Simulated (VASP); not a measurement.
# Mg2O3 (Cmcm) in VASP: notebook

Mg2O3 is run at these levels: PBE; tasks: single point, relaxation of cell and atoms.

Everything below comes from runs of VASP 6.6.1. Logs are shortened: lines on timing, memory, paths and dates and some standing lists are left out, and cuts for length are marked.

### 1 The cell of the first run

The structure is orthorhombic, space group Cmcm (No. 63). The conventional cell has a = 3.017 Å, b = 10.508 Å, c = 6.417 Å, α = 90.00°, β = 90.00°, γ = 90.00°. Within 2.7 Å of Mg (site symmetry m2m) lie 8 O at 1.98 to 2.68 Å. Mg (site symmetry 2/m) has 6 O at 1.99 to 2.18 Å within 2.6 Å. Within 2.6 Å of O (site symmetry m2m) lie 4 Mg at 1.98 to 1.99 Å. O (site symmetry m) has 1 O at 1.54 Å and 4 Mg at 2.18 to 2.24 Å within 2.3 Å.

The cell was generated, and may not be a known phase.

### 2 Single point, PBE

File INCAR:

```
  PREC = Accurate
  ENCUT = 520
  EDIFF = 1E-7
  ISMEAR = 0
  SIGMA = 0.2
  LREAL = F
  LASPH = T
  NELM = 60
  ALGO = Normal
  ISIF = 2
  LWAVE = F
  LCHARG = F
  GGA = PE
  NBANDS = 33
```

File KPOINTS:

```
regular mesh
0
Gamma
  6 6 3
```

File POSCAR:

```
Mg2O3
1.0
    1.5082520965     -5.2542312812      0.0000000000
    1.5082520965      5.2542312812      0.0000000000
    0.0000000000      0.0000000000      6.4171739024
Mg O
4 6
Direct
    0.2330259851      0.7669740149      0.7500000000
    0.7669740149      0.2330259851      0.2500000000
    0.5000000000      0.5000000000      0.0000000000
    0.5000000000      0.5000000000      0.5000000000
    0.6113521419      0.3886478581      0.7500000000
    0.8730129666      0.1269870334      0.8702047761
    0.3886478581      0.6113521419      0.2500000000
    0.1269870334      0.8730129666      0.1297952239
    0.8730129666      0.1269870334      0.6297952239
    0.1269870334      0.8730129666      0.3702047761
```

Potentials or basis: VASP PAW PBE potentials, release 64 (Mg, O).

Command:

```sh
> cat potpaw_PBE.64/Mg/POTCAR potpaw_PBE.64/O/POTCAR > POTCAR
> mpirun -np 1 vasp_std > vasp.out
```

OUTCAR:

```text
PREC = Accurate
   ENCUT = 520
   EDIFF = 1E-7
   ISMEAR = 0
   LREAL = F
   LASPH = T
   NELM = 60
   ISIF = 2
   GGA = PE

 ion  position               nearest neighbor table
   1  0.233  0.767  0.750-   5 1.98   5 1.98   6 2.24   6 2.24   9 2.24   9 2.24  10 2.68   8 2.68
                             4 3.23   3 3.23   3 3.29   3 3.29   4 3.29   4 3.29   2 3.56   2 3.56
   2  0.767  0.233  0.250-   7 1.98   7 1.98  10 2.24   8 2.24   8 2.24  10 2.24   9 2.68   6 2.68
                             4 3.23   3 3.23   4 3.29   4 3.29   3 3.29   3 3.29   1 3.56   1 3.56
   3  0.500  0.500  0.000-   5 1.99   7 1.99   8 2.18   6 2.18   8 2.18   6 2.18   4 3.21   4 3.21
                             1 3.23   2 3.23   1 3.29   2 3.29   2 3.29   1 3.29
   4  0.500  0.500  0.500-   5 1.99   7 1.99  10 2.18   9 2.18  10 2.18   9 2.18   3 3.21   3 3.21
                             1 3.23   2 3.23   1 3.29   2 3.29   2 3.29   1 3.29
   5  0.611  0.389  0.750-   1 1.98   1 1.98   4 1.99   3 1.99
   6  0.873  0.127  0.870-   9 1.54   3 2.18   3 2.18   1 2.24   1 2.24   2 2.68
   7  0.389  0.611  0.250-   2 1.98   2 1.98   4 1.99   3 1.99
   8  0.127  0.873  0.130-  10 1.54   3 2.18   3 2.18   2 2.24   2 2.24   1 2.68
   9  0.873  0.127  0.630-   6 1.54   4 2.18   4 2.18   1 2.24   1 2.24   2 2.68
  10  0.127  0.873  0.370-   8 1.54   4 2.18   4 2.18   2 2.24   2 2.24   1 2.68

  LATTYP: Found a base centered orthorhombic cell.
 ALAT       =     3.0165041930
 B/A-ratio  =     3.4836558778
 C/A-ratio  =     2.1273545441

  Lattice vectors:

 A1 = (   1.5082520965,  -5.2542312812,   0.0000000000)
 A2 = (   1.5082520965,   5.2542312812,   0.0000000000)
 A3 = (   0.0000000000,   0.0000000000,   6.4171739024)

Analysis of symmetry for initial positions (statically):
=====================================================================
 Subroutine PRICEL returns:
 Original cell was already a primitive cell.

 Routine SETGRP: Setting up the symmetry group for a
 base centered orthorhombic supercell.

 Subroutine GETGRP returns: Found  8 space group operations
 (whereof  4 operations were pure point group operations)
 out of a pool of  8 trial point group operations.

The static configuration has the point symmetry C_2h.
 The point group associated with its full space group is D_2h.

Analysis of symmetry for dynamics (positions and initial velocities):
=====================================================================
 Subroutine PRICEL returns:
 Original cell was already a primitive cell.

 Routine SETGRP: Setting up the symmetry group for a
 base centered orthorhombic supercell.

 Subroutine GETGRP returns: Found  8 space group operations
 (whereof  4 operations were pure point group operations)
 out of a pool of  8 trial point group operations.

The dynamic configuration has the point symmetry C_2h.
 The point group associated with its full space group is D_2h.

 Subroutine INISYM returns: Found  8 space group operations
 (whereof  4 operations are pure point group operations),
 and found     1 'primitive' translations

----------------------------------------------------------------------------------------

                                     Primitive cell

  volume of cell :     101.7084

  direct lattice vectors                    reciprocal lattice vectors
     1.508252096 -5.254231281  0.000000000     0.331509567 -0.095161399  0.000000000
     1.508252096  5.254231281  0.000000000     0.331509567  0.095161399  0.000000000
     0.000000000  0.000000000  6.417173902     0.000000000  0.000000000  0.155831837

  length of vectors
     5.466422115  5.466422115  6.417173902     0.344897499  0.344897499  0.155831837

  position of ions in fractional coordinates (direct lattice)
     0.233025985  0.766974015  0.750000000
     0.766974015  0.233025985  0.250000000
     0.500000000  0.500000000  0.000000000
     0.500000000  0.500000000  0.500000000
     0.611352142  0.388647858  0.750000000
     0.873012967  0.126987033  0.870204776
     0.388647858  0.611352142  0.250000000
     0.126987033  0.873012967  0.129795224
     0.873012967  0.126987033  0.629795224
     0.126987033  0.873012967  0.370204776

  ion indices of the primitive-cell ions
   primitive index   ion index
                 1           1
                 2           2
                 3           3
                 4           4
                 5           5
                 6           6
                 7           7
                 8           8
                 9           9
                10          10

----------------------------------------------------------------------------------------

 KPOINTS: regular mesh

Automatic generation of k-mesh.
 Grid dimensions read from file:
 generate k-points for:    6    6    3

 Generating k-lattice:

  Cartesian coordinates                     Fractional coordinates (reciprocal lattice)
     0.055251595 -0.015860233  0.000000000     0.166666667  0.000000000  0.000000000
     0.055251595  0.015860233  0.000000000     0.000000000  0.166666667  0.000000000
     0.000000000  0.000000000  0.051943946     0.000000000  0.000000000  0.333333333

  Length of vectors
     0.057482917  0.057482917  0.051943946

  Shift w.r.t. Gamma in fractional coordinates (k-lattice)
     0.000000000  0.000000000  0.000000000

 Subroutine IBZKPT returns following result:
 ===========================================

 Found     26 irreducible k-points:

 Following reciprocal coordinates:
            Coordinates               Weight
  0.000000  0.000000  0.000000      1.000000
  0.166667 -0.000000  0.000000      4.000000
  0.333333  0.000000  0.000000      4.000000
  0.500000  0.000000  0.000000      2.000000
  0.166667  0.166667  0.000000      2.000000
  0.333333  0.166667  0.000000      4.000000
[... 16 lines left out ...]
  0.333333  0.333333  0.333333      4.000000
  0.500000  0.333333  0.333333      8.000000
 [... further k-points ...]
   k-points           NKPTS =     26   k-points in BZ     NKDIM =     26   number of bands    NBANDS=     33
   number of dos      NEDOS =    301   number of ions     NIONS =     10
   total plane-waves  NPLWV =  84672
   dimension x,y,z NGX =    42 NGY =   42 NGZ =   48
   dimension x,y,z NGXF=    84 NGYF=   84 NGZF=   96
   ions per type =               4   6
   NGX,Y,Z   is equivalent  to a cutoff of  12.77, 12.77, 12.44 a.u.
   NGXF,Y,Z  is equivalent  to a cutoff of  25.55, 25.55, 24.87 a.u.
 SYSTEM =  unknown system
   PREC   = accura    normal or accurate (medium, high low for compatibility)
   ISTART =      0    job   : 0-new  1-cont  2-samecut
   ICHARG =      2    charge: 1-file 2-atom 10-const
   ISPIN  =      1    spin polarized calculation?
   LNONCOLLINEAR =      F non collinear calculations
   LSORBIT =      F    spin-orbit coupling
   LASPH  =      T    aspherical Exc in radial PAW
   ENCUT  =  520.0 eV  38.22 Ry    6.18 a.u.  10.16 10.16 11.93*2*pi/ulx,y,z
   NELM   =     60;   NELMIN=  2; NELMDL= -5     # of ELM steps
   EDIFF  = 0.1E-06   stopping-criterion for ELM
   LREAL  =      F    real-space projection
   EDIFFG = 0.1E-05   stopping-criterion for IOM
   NSW    =      0    number of steps for IOM
   IBRION =     -1    ionic relax: 0-MD 1-quasi-New 2-CG
   NFREE  =      0    steps in history (QN), initial steepest desc. (CG)
   ISIF   =      2    stress and relaxation
   ISYM   =      2    0-nonsym 1-usesym 2-fastsym
   POTIM  = 0.5000    time-step for ionic-motion
   TEBEG  =    0.0;   TEEND  =   0.0 temperature during run
   PSTRESS=    0.0 pullay stress
   NELECT =      44.0000    total number of electrons
   NUPDOWN=      -1.0000    fix difference up-down
   EMIN   =  10.00;   EMAX   =-10.00  energy-range for DOS
   EFERMI =   0.00;   METHOD = LEGACY
   ISMEAR =     0;   SIGMA  =   0.20  broadening in eV -4-tet -1-fermi 0-gaus
   EFERMI_NEDOS =   21; number of points for ismear=-14 and -15
   IALGO  =     38    algorithm
   IMIX   =      4    mixing-type and parameters
     AMIX     =   0.40;   BMIX     =  1.00
     AMIX_MAG =   1.60;   BMIX_MAG =  1.00
  volume/ion in A,a.u.               =      10.17        68.64
  Fermi-wavevector in a.u.,A,eV,Ry     =   1.238150  2.339765 20.857956  1.533016
  Thomas-Fermi vector in A             =   2.372688
   LORBIT       =      0    0 simple, 1 ext, 2 COOP (PROOUT), +10 PAW based schemes
   GGA     = PE    functional components
   LHFCALC =     F    Hartree Fock is set to
   AEXX    =    0.0000 exact exchange contribution
   IVDW    =     0    specifies the selected vdW correction
   LEPSILON=     F    determine dielectric tensor
   LRPA    =     F    only Hartree local field effects (RPA)
 non-spin polarized calculation
 Gauss-broadening in eV      SIGMA  =   0.20
  energy-cutoff  :      520.00
  volume of cell :      101.71
 maximum number of plane-waves:      2768
 NGX is ok and might be reduce to    42

 number of electron      43.9999998 magnetization

 Free energy of the ion-electron system (eV)
  ---------------------------------------------------
  ext. energy  EPLUGINS =         0.00000000
  ---------------------------------------------------
  free energy    TOTEN  =       -55.38495472 eV

  energy without entropy =      -55.38495472  energy(sigma->0) =      -55.38495472

 E-fermi :   3.6102     XC(G=0): -10.4828

 val. band max:        2.6513724758   @ k =   0.5000   0.5000   0.3333
 cond. band min:       5.4321878678   @ k =   0.0000   0.0000   0.3333
 fundamental gap:      2.7808153920
 Fermi energy:         3.6101915273

 k-point     1 :       0.0000    0.0000    0.0000
  band No.  band energies     occupation
      1     -18.1234      2.00000
      2     -17.9364      2.00000
      3     -13.2090      2.00000
      4     -13.1800      2.00000
      5     -12.8098      2.00000
      6     -12.4144      2.00000
[... 25 lines left out ...]
     32      15.1021      0.00000
     33      15.7093      0.00000
[... 797 lines left out ...]
      3     -13.3046      2.00000
      4     -13.2719      2.00000
      5     -12.4143      2.00000
      6     -12.3729      2.00000
[... 25 lines left out ...]
     32      14.0365      0.00000
     33      15.0246      0.00000

 [... further k-points ...]

------------------------ aborting loop because EDIFF is reached ----------------------------------------

  FORCE on cell =-STRESS in cart. coord.  units (eV):
  Direction    XX          YY          ZZ          XY          YZ          ZX
  --------------------------------------------------------------------------------------
  -------------------------------------------------------------------------------------
  Total       -0.0381287     -0.1036298      0.3844359      0.0000000     -0.0000000      0.0000000
  in kB       -0.6006283     -1.6324445      6.0558853      0.0000000     -0.0000000      0.0000000
  external PRESSURE =       1.2742708 kB  Pullay stress =       0.0000000 kB

 VOLUME and BASIS-vectors are now :
 -----------------------------------------------------------------------------
  energy-cutoff  :      520.00
  volume of cell :      101.71
      direct lattice vectors                 reciprocal lattice vectors
     1.508252096 -5.254231281  0.000000000     0.331509567 -0.095161399  0.000000000
     1.508252096  5.254231281  0.000000000     0.331509567  0.095161399  0.000000000
     0.000000000  0.000000000  6.417173902     0.000000000  0.000000000  0.155831837

 POSITION                                       TOTAL-FORCE (eV/Angst)
 -----------------------------------------------------------------------------------
      1.50825      2.80549      4.81288         0.000000     -0.003850      0.000000
      1.50825     -2.80549      1.60429         0.000000      0.003850     -0.000000
      1.50825      0.00000      0.00000         0.000000      0.000000      0.000000
      1.50825      0.00000      3.20859        -0.000000      0.000000      0.000000
      1.50825     -1.17014      4.81288         0.000000     -0.039337      0.000000
      1.50825     -3.91979      5.58426         0.000000      0.008096      0.146588
      1.50825      1.17014      1.60429         0.000000      0.039337      0.000000
      1.50825      3.91979      0.83292         0.000000     -0.008096     -0.146588
      1.50825     -3.91979      4.04151         0.000000      0.008096     -0.146588
      1.50825      3.91979      2.37567         0.000000     -0.008096      0.146588
 -----------------------------------------------------------------------------------
    total drift:                               -0.000000     -0.000000      0.000000

  FREE ENERGIE OF THE ION-ELECTRON SYSTEM (eV)
  ---------------------------------------------------
  free  energy   TOTEN  =       -55.3849547154 eV

  energy  without entropy=      -55.3849547154  energy(sigma->0) =      -55.38495472
```

Run time: 58 s. Hardware: 1 thread of Intel Xeon 6975P-C (Granite Rapids), shared host; peak memory 0.3 GiB.

What came out:

* Free energy: -55.3850 eV
* Pressure: 0.1 GPa
* Largest force: 0.147 eV/Å
* Band gap on the k mesh: 2.78 eV (least direct gap 2.81 eV)

Forces on the atoms (eV/Å):
```
Mg   0.000 -0.004  0.000
Mg   0.000  0.004  0.000
Mg   0.000  0.000  0.000
Mg   0.000  0.000  0.000
O    0.000 -0.039  0.000
O    0.000  0.008  0.147
O    0.000  0.039  0.000
O    0.000 -0.008 -0.147
O    0.000  0.008 -0.147
O    0.000 -0.008  0.147
```

A k mesh can miss the band edges.

### 3 Single point, PBE

This run uses another cell than the first one, of 10.22 Å³/atom.

File INCAR:

```
PREC = Accurate ; ENCUT = 520
EDIFF = 1E-7 ; ISMEAR = 0
SIGMA = 0.02 ; LREAL = False
LASPH = True ; NELM = 100
ALGO = Normal ; ISIF = 2
LWAVE = False ; LCHARG = False
GGA = PE ; NBANDS = 33
```

File KPOINTS:

```
regular mesh
0
Gamma
  8 8 4
```

File POSCAR:

```
Mg2O3
1.0
    1.5116033547     -5.2621727768      0.0000000000
    1.5116033547      5.2621727768      0.0000000000
    0.0000000000      0.0000000000      6.4222412548
Mg O
4 6
Direct
    0.2329114191      0.7670885809      0.2500000000
    0.7670885809      0.2329114191      0.7500000000
    0.5000000000      0.5000000000      0.5000000000
    0.5000000000      0.5000000000      0.0000000000
    0.6116579318      0.3883420682      0.2500000000
    0.8730165007      0.1269834993      0.3701901898
    0.3883420682      0.6116579318      0.7500000000
    0.1269834993      0.8730165007      0.6298098102
    0.8730165007      0.1269834993      0.1298098102
    0.1269834993      0.8730165007      0.8701901898
```

Potentials or basis: VASP PAW PBE potentials, release 64 (Mg, O).

Command:

```sh
> cat potpaw_PBE.64/Mg/POTCAR potpaw_PBE.64/O/POTCAR > POTCAR
> mpirun -np 1 vasp_std > vasp.out
```

It took 2.2 min on 1 thread of Intel Xeon 6975P-C (Granite Rapids), shared host; peak memory 0.37 GiB.

The run converged. Its results:

* Free energy: -55.3850 eV
* Pressure: -0.4 GPa
* Largest force: 0.133 eV/Å
* Band gap on the k mesh: 2.56 eV

Forces in eV/Å, atoms in the order of the input:
```
Mg   0.000 -0.015  0.000
Mg   0.000  0.015  0.000
Mg   0.000  0.000  0.000
Mg   0.000  0.000  0.000
O    0.000  0.001  0.000
O    0.000 -0.003  0.133
O    0.000 -0.001  0.000
O    0.000  0.003 -0.133
O    0.000 -0.003 -0.133
O    0.000  0.003  0.133
```

Stress tensor (GPa, compression positive):
```
-0.73  0.00  0.00
 0.00 -0.70  0.00
 0.00  0.00  0.14
```

Levels at points of the mesh, in eV from the valence-band top:
```
           k point  band 18  band 19  band 20  band 21  band 22  band 23  band 24  band 25  band 26  band 27
(0.00, 0.00, 0.00)    -0.54    -0.44    -0.34    -0.33    -0.26     3.35     3.78     4.46     6.48     8.29
(0.50, 0.00, 0.00)    -1.31    -1.11    -0.73    -0.56    -0.40     3.03     3.16     8.28     8.28     9.54
(0.50, 0.50, 0.00)    -0.74    -0.46    -0.32    -0.31    -0.23     3.58     3.63     5.96     6.66     8.07
(0.00, 0.00, 0.50)    -0.93    -0.68    -0.68     0.00     0.00     2.56     2.56     5.89     5.89     9.09
(0.50, 0.00, 0.50)    -1.44    -1.22    -1.22    -0.75    -0.75     3.58     3.58     8.58     8.58     9.04
(0.50, 0.50, 0.50)    -0.66    -0.62    -0.62     0.00     0.00     2.76     2.76     6.72     6.72     7.90
```

[end of part 1 of 2]
